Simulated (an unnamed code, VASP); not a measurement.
**Two plane-wave programs on Co4F**

```
Co F
1.0
     4.79410    0.00000    0.00000
    -2.39705    4.15181    0.00000
     0.00000    0.00000    3.71510
Co F
4 1
Cartesian
  2.3970 0.0000 1.8575
  -1.1985 2.0759 1.8575
  1.1985 2.0759 1.8575
  0.0000 0.0000 0.0000
  0.0000 0.0000 1.8575
```

Alike in both runs: functional PBE; k mesh 6 × 6 × 4; occupations gaussian, width 0.1 eV; collinear spin.

The unnamed code relaxed the structure, and its values are those at the end. VASP's run is a single point on that final structure, the one shown.

```csv
,VASP,unnamed code
version,VASP 6.6.1,unnamed code
potentials or method,"VASP PAW PBE potentials, release 64 (Co, F)","scalar-relativistic, plane waves, PAW"
plane-wave cutoff (eV),520,420
valence electrons in the cell,43,75
```

VASP gave:

| Property | Result |
| --- | --- |
| gap on the k mesh at the Fermi level (eV) | none |
| pressure (GPa) | -0.1 |
| net moment per atom (μB) | 1.59 |
| size of the moment on the site where the two differ most (μB) | 1.92 |

Problem. Estimate the unnamed code's values.

Solution. gap on the k mesh at the Fermi level (eV): none; pressure (GPa): 0.1; net moment per atom (μB): 1.60; size of the moment on the site where the two differ most (μB): 1.79.

Site moments also hang on the region over which each program counts them. A gap of «none» marks a metal or a gap that the smearing closes. The functional is the same, so the differences come from potentials, cutoffs and numerics. VASP's potentials hold 43 valence electrons a cell and the unnamed code's 75, so a difference there can come from the potentials and not from the codes.

The k mesh is coarse, so the values compare programs but aren't converged.

Run times:

- unnamed code: 6.4 min of wall time on 1 thread of an Arm Neoverse N1, started by `dft run input.yaml --threads 1 --pin off --max-ram 2560MiB --backend cpu --events-out ev --progress --plain --runs-dir out`.

Each time is that of a single run on a shared host, so it is rough. The unnamed code's time covers its whole relaxation, of 13 steps. The unnamed code was a development build. These times show the scale of the cost.
